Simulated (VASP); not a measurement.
Runs of VASP 6.6.1 on GaN. Symmetry: Fm-3m, No. 225, cubic system. The conventional cell has a = 4.217 Å, b = 4.217 Å, c = 4.217 Å, α = 90.00°, β = 90.00°, γ = 90.00°. Within 2.8 Å of Ga (site symmetry m-3m) lie 6 N at 2.11 Å. Within 2.8 Å of N (site symmetry m-3m) lie 6 Ga at 2.11 Å. 

```csv
level,potentials or basis,k mesh,cutoff (eV),grid for exact exchange (PRECFOCK),share of exact exchange,screening parameter,gap on the mesh (eV),pressure (GPa)
PBE-based screened hybrid with 5 % exact exchange,"VASP PAW PBE potentials, release 64 (Ga_d, N_h)",6 × 6 × 6,1000,Normal,0.05,0.1 1/Å,(a),7.0
PBE-based screened hybrid with 35 % exact exchange,"VASP PAW PBE potentials, release 64 (Ga_d, N)",6 × 6 × 6,520,Normal,0.35,0.3 1/Å,2.13,-3.1
HSE06,"VASP PAW PBE potentials, release 64 (Ga_d, N)",6 × 6 × 6,520,Normal,0.25,0.2079 1/Å,(b),-0.5
PBEsol,"VASP PAW PBE potentials, release 64 (Ga_d, N)",8 × 8 × 8,520,-,-,-,0.57,0.9
```

Alike in all rows: task single point; no spin polarisation; cell as given; smearing gaussian 0.01 eV.

Problem. Estimate the missing entries.

Solution. (a) 0.92; (b) 1.89.

Caveats: some runs use coarse meshes; the PAW data sets were made with another functional, which shifts forces and pressure a little.

A k mesh can miss the band edges, and the runs leave out spin-orbit coupling on Ga.

Run times: 4 timed runs behind this (inputs of 2 atoms) took 7.7 s to 31 min of wall time each, on one MPI rank of Intel Xeon Platinum 8259CL (Skylake/Cascade Lake) or Intel Xeon Platinum 8488C (Sapphire Rapids). For example: PBEsol single point, 7.7 s; HSE06 single point, 31 min. Launch command: `mpirun -np 1 vasp_std > vasp.out`. This isn't a like-for-like benchmark. The hosts were shared, so the times are rough.
